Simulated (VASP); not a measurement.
# Fe (Im-3m) in VASP: notebook

Fe is run at these levels: r2SCAN; tasks: single point.

All numbers are computed with VASP 6.6.1; they aren't measurements. Logs are shortened: lines on timing, memory, paths and dates and some standing lists are left out, and cuts for length are marked.

### 1 The cell of the first run

It takes space group Im-3m (No. 229, cubic). Conventional cell: a = 2.730 Å, b = 2.730 Å, c = 2.730 Å, α = 90.00°, β = 90.00°, γ = 90.00°. Fe (site symmetry m-3m) has 14 Fe at 2.36 to 2.73 Å within 3.1 Å.

### 2 Single point, r2SCAN

Input file POSCAR:

```
Fe
1.0
   -1.3650158294      1.3650158294      1.3650158294
    1.3650158294     -1.3650158294      1.3650158294
    1.3650158294      1.3650158294     -1.3650158294
Fe
1
Direct
    0.0000000000      0.0000000000      0.0000000000
```

Input file INCAR.step1:

```
  PREC = Accurate
  ENCUT = 660
  ISMEAR = -1
  SIGMA = 0.01
  LREAL = F
  LASPH = T
  NELM = 120
  NBANDS = 10
  GGA = PE
  ALGO = Normal
  EDIFF = 1E-5
  LWAVE = T
  LCHARG = F
  GGA_COMPAT = F
```

Input file INCAR.step2:

```
  PREC = Accurate
  ENCUT = 660
  EDIFF = 1E-6
  ISMEAR = -1
  SIGMA = 0.01
  LREAL = F
  LASPH = T
  NELM = 120
  ALGO = Normal
  ISIF = 2
  LWAVE = F
  LCHARG = F
  METAGGA = R2SCAN
  LMIXTAU = T
  NBANDS = 10
  ISTART = 1
  GGA_COMPAT = F
```

Input file KPOINTS:

```
Automatic mesh
0
Gamma
  16 16 16
```

Potentials or basis: VASP PAW PBE potentials, release 64 (Fe).

Run with:

```console
> cat potpaw_PBE.64/Fe/POTCAR > POTCAR
> cp INCAR.step1 INCAR
> mpirun -np 1 vasp_std > vasp.out
> cp INCAR.step2 INCAR
> mpirun -np 1 vasp_std > vasp.out
```

OUTCAR:

```text
PREC = Accurate
   ENCUT = 660
   EDIFF = 1E-6
   ISMEAR = -1
   LREAL = F
   LASPH = T
   NELM = 120
   ISIF = 2
   METAGGA = R2SCAN
   ISTART = 1

 ion  position               nearest neighbor table
   1  0.000  0.000  0.000-

  LATTYP: Found a body centered cubic cell.
 ALAT       =     2.7300316588

  Lattice vectors:

 A1 = (  -1.3650158294,   1.3650158294,   1.3650158294)
 A2 = (   1.3650158294,  -1.3650158294,   1.3650158294)
 A3 = (   1.3650158294,   1.3650158294,  -1.3650158294)

Analysis of symmetry for initial positions (statically):
=====================================================================
 Subroutine PRICEL returns:
 Original cell was already a primitive cell.

 Routine SETGRP: Setting up the symmetry group for a
 body centered cubic supercell.

 Subroutine GETGRP returns: Found 48 space group operations
 (whereof 48 operations were pure point group operations)
 out of a pool of 48 trial point group operations.

The static configuration has the point symmetry O_h .

Analysis of symmetry for dynamics (positions and initial velocities):
=====================================================================
 Subroutine PRICEL returns:
 Original cell was already a primitive cell.

 Routine SETGRP: Setting up the symmetry group for a
 body centered cubic supercell.

 Subroutine GETGRP returns: Found 48 space group operations
 (whereof 48 operations were pure point group operations)
 out of a pool of 48 trial point group operations.

The dynamic configuration has the point symmetry O_h .

 Subroutine INISYM returns: Found 48 space group operations
 (whereof 48 operations are pure point group operations),
 and found     1 'primitive' translations

----------------------------------------------------------------------------------------

                                     Primitive cell

  volume of cell :      10.1736

  direct lattice vectors                    reciprocal lattice vectors
    -1.365015829  1.365015829  1.365015829     0.000000000  0.366296118  0.366296118
     1.365015829 -1.365015829  1.365015829     0.366296118  0.000000000  0.366296118
     1.365015829  1.365015829 -1.365015829     0.366296118  0.366296118  0.000000000

  length of vectors
     2.364276770  2.364276770  2.364276770     0.518020939  0.518020939  0.518020939

  position of ions in fractional coordinates (direct lattice)
     0.000000000  0.000000000  0.000000000

  ion indices of the primitive-cell ions
   primitive index   ion index
                 1           1

----------------------------------------------------------------------------------------

 KPOINTS: Automatic mesh

Automatic generation of k-mesh.
 Grid dimensions read from file:
 generate k-points for:   16   16   16

 Generating k-lattice:

  Cartesian coordinates                     Fractional coordinates (reciprocal lattice)
     0.000000000  0.022893507  0.022893507     0.062500000  0.000000000  0.000000000
     0.022893507  0.000000000  0.022893507     0.000000000  0.062500000  0.000000000
     0.022893507  0.022893507  0.000000000     0.000000000  0.000000000  0.062500000

  Length of vectors
     0.032376309  0.032376309  0.032376309

  Shift w.r.t. Gamma in fractional coordinates (k-lattice)
     0.000000000  0.000000000  0.000000000

 Subroutine IBZKPT returns following result:
 ===========================================

 Found    145 irreducible k-points:

 Following reciprocal coordinates:
            Coordinates               Weight
  0.000000  0.000000  0.000000      1.000000
  0.062500  0.000000  0.000000     12.000000
  0.125000  0.000000  0.000000     12.000000
  0.187500  0.000000  0.000000     12.000000
  0.250000  0.000000  0.000000     12.000000
  0.312500  0.000000  0.000000     12.000000
[... 16 lines left out ...]
  0.187500  0.187500  0.000000     24.000000
  0.250000  0.187500  0.000000     48.000000
 [... further k-points ...]
   k-points           NKPTS =    145   k-points in BZ     NKDIM =    145   number of bands    NBANDS=     10
   number of dos      NEDOS =    301   number of ions     NIONS =      1
   total plane-waves  NPLWV =   8000
   dimension x,y,z NGX =    20 NGY =   20 NGZ =   20
   dimension x,y,z NGXF=    40 NGYF=   40 NGZF=   40
   ions per type =               1
   NGX,Y,Z   is equivalent  to a cutoff of  14.06, 14.06, 14.06 a.u.
   NGXF,Y,Z  is equivalent  to a cutoff of  28.13, 28.13, 28.13 a.u.
 SYSTEM =  unknown system
   PREC   = accura    normal or accurate (medium, high low for compatibility)
   ISTART =      1    job   : 0-new  1-cont  2-samecut
   ICHARG =      0    charge: 1-file 2-atom 10-const
   ISPIN  =      1    spin polarized calculation?
   LNONCOLLINEAR =      F non collinear calculations
   LSORBIT =      F    spin-orbit coupling
   LASPH  =      T    aspherical Exc in radial PAW
   ENCUT  =  660.0 eV  48.51 Ry    6.96 a.u.   4.95  4.95  4.95*2*pi/ulx,y,z
   NELM   =    120;   NELMIN=  2; NELMDL=  0     # of ELM steps
   EDIFF  = 0.1E-05   stopping-criterion for ELM
   LREAL  =      F    real-space projection
   EDIFFG = 0.1E-04   stopping-criterion for IOM
   NSW    =      0    number of steps for IOM
   IBRION =     -1    ionic relax: 0-MD 1-quasi-New 2-CG
   NFREE  =      0    steps in history (QN), initial steepest desc. (CG)
   ISIF   =      2    stress and relaxation
   ISYM   =      2    0-nonsym 1-usesym 2-fastsym
   POTIM  = 0.5000    time-step for ionic-motion
   TEBEG  =    0.0;   TEEND  =   0.0 temperature during run
   PSTRESS=    0.0 pullay stress
   NELECT =       8.0000    total number of electrons
   NUPDOWN=      -1.0000    fix difference up-down
   EMIN   =  10.00;   EMAX   =-10.00  energy-range for DOS
   EFERMI =   0.00;   METHOD = LEGACY
   ISMEAR =    -1;   SIGMA  =   0.01  broadening in eV -4-tet -1-fermi 0-gaus
   EFERMI_NEDOS =   21; number of points for ismear=-14 and -15
   IALGO  =     38    algorithm
   IMIX   =      4    mixing-type and parameters
     AMIX     =   0.40;   BMIX     =  1.00
     AMIX_MAG =   1.60;   BMIX_MAG =  1.00
  volume/ion in A,a.u.               =      10.17        68.65
  Fermi-wavevector in a.u.,A,eV,Ry     =   1.511056  2.855481 31.066038  2.283289
  Thomas-Fermi vector in A             =   2.621164
   LORBIT       =      0    0 simple, 1 ext, 2 COOP (PROOUT), +10 PAW based schemes
   METAGGA = R2SCAN    functional components
   LHFCALC =     F    Hartree Fock is set to
   AEXX    =    0.0000 exact exchange contribution
   IVDW    =     0    specifies the selected vdW correction
   LEPSILON=     F    determine dielectric tensor
   LRPA    =     F    only Hartree local field effects (RPA)
 non-spin polarized calculation
  energy-cutoff  :      660.00
  volume of cell :       10.17
 maximum number of plane-waves:       403
   NGX =  9   NGY =  9   NGZ =  9

 number of electron       7.9999999 magnetization

 Free energy of the ion-electron system (eV)
  ---------------------------------------------------
  ext. energy  EPLUGINS =         0.00000000
  ---------------------------------------------------
  free energy    TOTEN  =       -13.29884927 eV

  energy without entropy =      -13.29794092  energy(sigma->0) =      -13.29839509

 E-fermi :   6.9630     XC(G=0): -15.0376

 val. band max:        6.9577819688   @ k =   0.1250   0.1250   0.1250
 cond. band min:       6.9646034226   @ k =  -0.3750  -0.3750   0.0625
 fundamental gap:      0.0068214538
 Fermi energy:         6.9630232651

 k-point     1 :       0.0000    0.0000    0.0000
  band No.  band energies     occupation
      1      -2.6320      2.00000
      2       4.9361      2.00000
      3       4.9361      2.00000
      4       4.9361      2.00000
      5       6.9722      0.57043
      6       6.9722      0.57034
      7      34.1428      0.00000
      8      34.1428      0.00000
      9      34.1428      0.00000
     10      40.2213      0.00000

 k-point     2 :       0.0625    0.0000    0.0000
  band No.  band energies     occupation
      1      -2.4471      2.00000
      2       4.8777      2.00000
      3       4.9288      2.00000
      4       5.0443      2.00000
      5       6.9104      1.98973
      6       6.9769      0.39853
      7      33.0832      0.00000
      8      33.9150      0.00000
      9      34.0660      0.00000
     10      39.8104      0.00000

 k-point     3 :       0.1250    0.0000    0.0000
  band No.  band energies     occupation
      1      -1.9079      2.00000
      2       4.7135      2.00000
      3       4.8900      2.00000
      4       5.3590      2.00000
      5       6.7698      2.00000
      6       6.9927      0.09784
      7      30.7369      0.00000
      8      33.1120      0.00000
      9      33.8762      0.00000
     10      39.1918      0.00000

 k-point     4 :       0.1875    0.0000    0.0000
  band No.  band energies     occupation
      1      -1.0680      2.00000
      2       4.4737      2.00000
      3       4.7961      2.00000
      4       5.8493      2.00000
      5       6.6565      2.00000
      6       7.0230      0.00498
      7      27.8794      0.00000
      8      31.8030      0.00000
      9      33.6506      0.00000
     10      36.9275      0.00000

 k-point     5 :       0.2500    0.0000    0.0000
  band No.  band energies     occupation
      1      -0.0497      2.00000
      2       4.1997      2.00000
      3       4.7161      2.00000
      4       6.4620      2.00000
      5       6.6464      2.00000
      6       7.0693      0.00005
      7      24.8461      0.00000
      8      30.3516      0.00000
      9      33.4438      0.00000
     10      34.8421      0.00000

 k-point     6 :       0.3125    0.0000    0.0000
  band No.  band energies     occupation
      1       0.8892      2.00000
      2       3.9343      2.00000
      3       4.9084      2.00000
      4       6.7252      2.00000
      5       7.1190      0.00000
      6       7.1276      0.00000
      7      21.8578      0.00000
      8      29.0353      0.00000
      9      33.0292      0.00000
     10      33.2797      0.00000
[... 183 lines left out ...]
 k-point    21 :       0.3750    0.1250    0.0000
  band No.  band energies     occupation
      1       1.9692      2.00000
      2       3.6227      2.00000
      3       5.4187      2.00000
      4       6.8322      2.00000
      5       7.4571      0.00000
      6       9.6057      0.00000
      7      17.1275      0.00000
      8      24.7421      0.00000
      9      29.3145      0.00000
     10      34.8691      0.00000

 k-point    22 :       0.4375    0.1250    0.0000
  band No.  band energies     occupation
      1       1.9778      2.00000
      2       3.5810      2.00000
      3       5.6546      2.00000
      4       6.8592      1.99994
      5       7.5368      0.00000
      6      10.1121      0.00000
      7      16.1537      0.00000
      8      24.5495      0.00000
      9      29.0564      0.00000
     10      34.8519      0.00000

 k-point    23 :       0.1875    0.1875    0.0000
  band No.  band energies     occupation
      1       1.3309      2.00000
      2       4.0072      2.00000
      3       4.2018      2.00000
      4       6.5176      2.00000
      5       7.2272      0.00000
      6       7.8527      0.00000
      7      23.4500      0.00000
      8      24.7531      0.00000
      9      31.3174      0.00000
     10      35.3913      0.00000

 k-point    24 :       0.2500    0.1875    0.0000
  band No.  band energies     occupation
      1       2.0679      2.00000
      2       3.7812      2.00000
      3       4.2838      2.00000
      4       6.6193      2.00000
      5       7.3112      0.00000
      6       8.8855      0.00000
      7      20.9706      0.00000
      8      23.3223      0.00000
      9      30.1731      0.00000
     10      35.6287      0.00000

 [... further k-points ...]
[... 5 lines left out ...]
  --------------------------------------------------------------------------------------
  -------------------------------------------------------------------------------------
  Total       -0.0152882     -0.0152882     -0.0152882     -0.0000000      0.0000000     -0.0000000
  in kB       -2.4076560     -2.4076560     -2.4076560     -0.0000000      0.0000000     -0.0000000
  external PRESSURE =      -2.4076560 kB  Pullay stress =       0.0000000 kB

 VOLUME and BASIS-vectors are now :
 -----------------------------------------------------------------------------
  energy-cutoff  :      660.00
  volume of cell :       10.17
      direct lattice vectors                 reciprocal lattice vectors
    -1.365015829  1.365015829  1.365015829     0.000000000  0.366296118  0.366296118
     1.365015829 -1.365015829  1.365015829     0.366296118  0.000000000  0.366296118
     1.365015829  1.365015829 -1.365015829     0.366296118  0.366296118  0.000000000

 POSITION                                       TOTAL-FORCE (eV/Angst)
 -----------------------------------------------------------------------------------
      0.00000      0.00000      0.00000         0.000000      0.000000      0.000000
 -----------------------------------------------------------------------------------
    total drift:                                0.000000     -0.000000      0.000000

  FREE ENERGIE OF THE ION-ELECTRON SYSTEM (eV)
  ---------------------------------------------------
  free  energy   TOTEN  =       -13.2988492678 eV

  energy  without entropy=      -13.2979409164  energy(sigma->0) =      -13.29839509
```

Run time: 35 s. Hardware: 1 thread of Intel Xeon Platinum 8559C (Emerald Rapids), shared host; peak memory 0.14 GiB.

What came out:

| Item | Value |
| --- | --- |
| Free energy | -13.2988 eV |
| Pressure | -0.2 GPa |
| Band gap on the k mesh | zero (band 4 reaches 7.96 eV, above the bottom of band 5 at 5.84 eV) |

Levels at points of the mesh, in eV from the Fermi level:
```tsv
k point	band 1	band 2	band 3	band 4	band 5	band 6	band 7	band 8
(0.00, 0.00, 0.00)	-9.60	-2.03	-2.03	-2.03	0.01	0.01	27.18	27.18
(0.50, 0.00, 0.00)	-5.36	-3.44	-0.06	0.29	0.36	1.34	9.16	20.17
(0.50, 0.50, 0.50)	-5.05	-5.05	1.00	1.00	1.00	11.31	11.31	11.31
```

Caveat: the PAW data sets were made with another functional, which shifts forces and pressure a little; the run has no spin polarisation. Spin polarisation is off, so any magnetic state and its effect on volume and gap are missing.

### 3 Single point, r2SCAN

POSCAR is that of step 2.

Input file INCAR.step1:

```
SYSTEM = Fe
  PREC = Accurate
  ENCUT = 660
  ISMEAR = -1
  SIGMA = 0.03
  LREAL = .False.
  LASPH = .True.
  NELM = 120
  NBANDS = 10
  GGA = PE
  ALGO = Normal
  EDIFF = 1E-5
  LWAVE = .True.
  LCHARG = .False.
  GGA_COMPAT = .False.
```

Input file INCAR.step2:

```
SYSTEM = Fe
  PREC = Accurate
  ENCUT = 660
  EDIFF = 1E-6
  ISMEAR = -1
  SIGMA = 0.03
  LREAL = .False.
  LASPH = .True.
  NELM = 120
  ALGO = Normal
  ISIF = 2
  LWAVE = .False.
  LCHARG = .True.
  METAGGA = R2SCAN
  LMIXTAU = .True.
  LELF = .True.
  LVHAR = .True.
  NBANDS = 10
  ISTART = 1
  GGA_COMPAT = .False.
```

Input file KPOINTS:

```
Automatic mesh
0
Gamma
  16 16 16
  0 0 0
```

Potentials or basis: VASP PAW PBE potentials, release 64 (Fe).

Run with:

```console
> cat potpaw_PBE.64/Fe/POTCAR > POTCAR
> cp INCAR.step1 INCAR
> mpirun -np 1 vasp_std > vasp.out
> cp INCAR.step2 INCAR
> mpirun -np 1 vasp_std > vasp.out
```

Wall time 33 s (1 thread of Intel Xeon Platinum 8559C (Emerald Rapids), shared host); peak memory 0.14 GiB.

The run converged. Its results:

```yaml
Free_energy: -13.3025 eV
Pressure: -0.2 GPa
Band_gap_on_the_k_mesh: zero (band 4 reaches 7.97 eV, above the bottom of band 5 at 5.84 eV)
```

Levels at points of the mesh, in eV from the Fermi level:
```
           k point  band 1  band 2  band 3  band 4  band 5  band 6  band 7  band 8
(0.00, 0.00, 0.00)   -9.60   -2.03   -2.03   -2.03    0.00    0.00   27.18   27.18
(0.50, 0.00, 0.00)   -5.36   -3.44   -0.06    0.28    0.36    1.34    9.16   20.17
(0.50, 0.50, 0.50)   -5.06   -5.06    1.00    1.00    1.00   11.31   11.31   11.31
```

Caveat: the PAW data sets were made with another functional, which shifts forces and pressure a little; the run has no spin polarisation. Spin polarisation is off, so any magnetic state and its effect on volume and gap are missing.

(Continued in part 2 of 2.)
